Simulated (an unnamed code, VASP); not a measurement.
Two plane-wave programs on SrTiO3

Contents of POSCAR:

```
SrTiO3
1.0
    3.9068514982      0.0000000000      0.0000000000
    0.0000000000      3.9068514982      0.0000000000
    0.0000000000      0.0000000000      3.9068514982
Sr Ti O
1 1 3
Direct
    0.5000000000      0.5000000000      0.5000000000
    0.0000000000      0.0000000000      0.0000000000
    0.5000000000      0.0000000000      0.0000000000
    0.0000000000      0.5000000000      0.0000000000
    0.0000000000      0.0000000000      0.5000000000
```

The input INCAR.step1:

```
SYSTEM = SrTiO3
PREC = Accurate ; ENCUT = 520
EDIFF = 1E-5 ; ISMEAR = 0
SIGMA = 0.01 ; LREAL = .FALSE.
LASPH = .TRUE. ; NELM = 60
ALGO = Normal ; ISIF = 2
LWAVE = .TRUE. ; LCHARG = .FALSE.
GGA = PE ; NBANDS = 28
```

INCAR.step2

```
SYSTEM = SrTiO3
PREC = Accurate ; ENCUT = 520
EDIFF = 1E-6 ; ISMEAR = 0
SIGMA = 0.01 ; LREAL = .FALSE.
LASPH = .TRUE. ; NELM = 60
ALGO = Normal ; ISIF = 2
LWAVE = .FALSE. ; LCHARG = .FALSE.
GGA = PE ; LHFCALC = .TRUE.
AEXX = 1.0 ; ALDAC = 0.0
AGGAC = 0.0 ; PRECFOCK = Fast
ISTART = 1 ; NBANDS = 28
```

KPOINTS

```
regular mesh
0
G
  4 4 4
  0 0 0
```

Input for the unnamed code:

```yaml
crystal:
  lattice:
    - [3.9068514982, 0.0, 0.0]
    - [0.0, 3.9068514982, 0.0]
    - [0.0, 0.0, 3.9068514982]
  atoms:
    - { symbol: Sr, position: [0.5, 0.5, 0.5] }
    - { symbol: Ti, position: [0.0, 0.0, 0.0] }
    - { symbol: O, position: [0.5, 0.0, 0.0] }
    - { symbol: O, position: [0.0, 0.5, 0.0] }
    - { symbol: O, position: [0.0, 0.0, 0.5] }
kpoints:
  mp_grid: { grid: [4, 4, 4] }
  band_path:
    path: [[0.0, 0.0, 0.0], [0.0, 0.5, 0.0], [0.5, 0.5, 0.0], [0.5, 0.5, 0.5]]
    npoints: 1
hamiltonian:
  xc: hf
scf:
  occupations: { method: fixed }
  n_extra_bands: 5
output:
  forces: true
  stress: true
  eigenvalues: true
  write_density: true
  write_potential: true
  elf: true
  volumetric_format: npy
```

Alike in both runs: task single point; functional HF; k mesh 4 × 4 × 4; no spin polarisation.

|  | VASP | unnamed code |
| --- | --- | --- |
| version | VASP 6.6.1 | unnamed code |
| potentials or method | VASP PAW PBE potentials, release 64 (Sr_sv, Ti_sv, O) | plane waves, PAW |
| plane-wave cutoff (eV) | 520 | 420 |
| occupations | gaussian, width 0.01 eV | fixed |
| valence electrons in the cell | 40 | 40 |

```csv
,VASP,unnamed code,unnamed code less VASP
gap on the k mesh at the Fermi level (eV),12.26,12.24,-0.023
pressure (GPa),0.7,0.4,-0.35
```

VASP's potentials were made for PBE, not for HF. The unnamed code's warnings: stress exchange threshold loose, stress scf threshold loose.

Time and hardware:

|  | unnamed code | VASP |
| --- | --- | --- |
| wall time | 11 s | not given |
| run on | 4 threads | 1 core |
| processor | Intel Xeon 6975P-C (Granite Rapids) | Intel Xeon 8259CL |
| launch command | `dft run input.yaml --threads 4 --pin off --max-ram 9216MiB --backend cpu --events-out ev --progress --plain --runs-dir out` | `mpirun -np 1 vasp_std > vasp.out` |

Each time is that of a single run on a host shared with other jobs, which can slow it. A time includes anything else that the run computed. The unnamed code was a development build. These times show the scale of the cost.
